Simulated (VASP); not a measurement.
Crystal: SnS2.

```
Sn S
1.0
     3.66076    0.00000    0.00000
    -1.83038    3.17031    0.00000
     0.00000    0.00000    5.96180
Sn S
1 2
Direct
  0.00000 0.00000 0.00000
  0.33333 0.66667 0.24559
  0.66667 0.33333 0.75441
```

Base run:

```yaml
Program: VASP 6.6.1
Functional: PBE
Potentials_or_basis: VASP PAW PBE potentials, release 64 (Sn_d, S)
Cutoff: 500 eV
k_mesh: 6 × 6 × 4
Occupations: gaussian, width 0.01 eV
Spin: no spin polarisation
```

Its results: band gap on the k mesh 1.51 eV (least direct gap 1.92 eV); pressure 3.0 GPa; largest force 0.209 eV/Å.

**Question.** The run is repeated on the same cell with these changes: k mesh from 6 × 6 × 4 to 2 × 2 × 2. What comes out?

**Answer.** Band gap on the k mesh 1.51 eV (least direct gap 1.90 eV); pressure 7.6 GPa; largest force 0.232 eV/Å.

Caveats: some runs use coarse meshes; spin-orbit coupling is left out, which moves the levels of the heavy elements; this functional lacks dispersion, which binds layers or chains, so the pressure and a relaxed spacing across them are unreliable; the cell stands under pressure (at least some runs).

A k mesh can miss the band edges.

Of two timed runs behind this (PBE single point; inputs of 3 atoms), the shorter took 12 s of wall time and the longer 30 s, on one MPI rank of Intel Xeon Platinum 8259CL (Skylake/Cascade Lake). Launch command: `mpirun -np 1 vasp_std > vasp.out`. The hosts were shared, so the times are rough.
